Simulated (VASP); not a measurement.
MgO, 2 atoms in the cell. It takes space group Pm (No. 6, monoclinic). The conventional cell has a = 2.938 Å, b = 2.680 Å, c = 2.938 Å, α = 90.00°, β = 120.00°, γ = 90.00°. Mg (site symmetry m) has 6 O at 2.05 to 2.25 Å and 2 Mg at 2.68 Å within 2.7 Å. O (site symmetry m) has 6 Mg at 2.05 to 2.25 Å and 2 O at 2.68 Å within 2.7 Å.  This cell differs from its parent crystal: all Mg atoms moved +0.150 Å, as atom 1 along Cartesian [1 -1 0].

```yaml
Program: VASP 6.6.1
Task: single point
Functional: r2SCAN
Potentials_or_basis: VASP PAW PBE potentials, release 64 (Mg_sv, O)
Cutoff: 920 eV
k_mesh: 9 × 9 × 8
Occupations: gaussian, width 0.05 eV
Spin: no spin polarisation
Dipole_correction: no
Further_INCAR_settings: ALGO = Normal; EDIFF = 1e-06; NBANDS = 15
```

Potentials or basis: VASP PAW PBE potentials, release 64 (Mg_sv, O).

The run is started by

```console
$ cat potpaw_PBE.64/Mg_sv/POTCAR potpaw_PBE.64/O/POTCAR > POTCAR
$ cp INCAR.step1 INCAR
$ mpirun -np 1 vasp_std > vasp.out
$ cp INCAR.step2 INCAR
$ mpirun -np 1 vasp_std > vasp.out
```

Hardware: 1 thread of AMD EPYC 7R43 64-Core Processor (Zen 3), on a shared host.

Task: Estimate the wall time of this run.

Result: Wall time 10 min on 1 thread of AMD EPYC 7R43 64-Core Processor (Zen 3), with other jobs on the host, peak memory 0.23 GiB. Counts: k points 205.
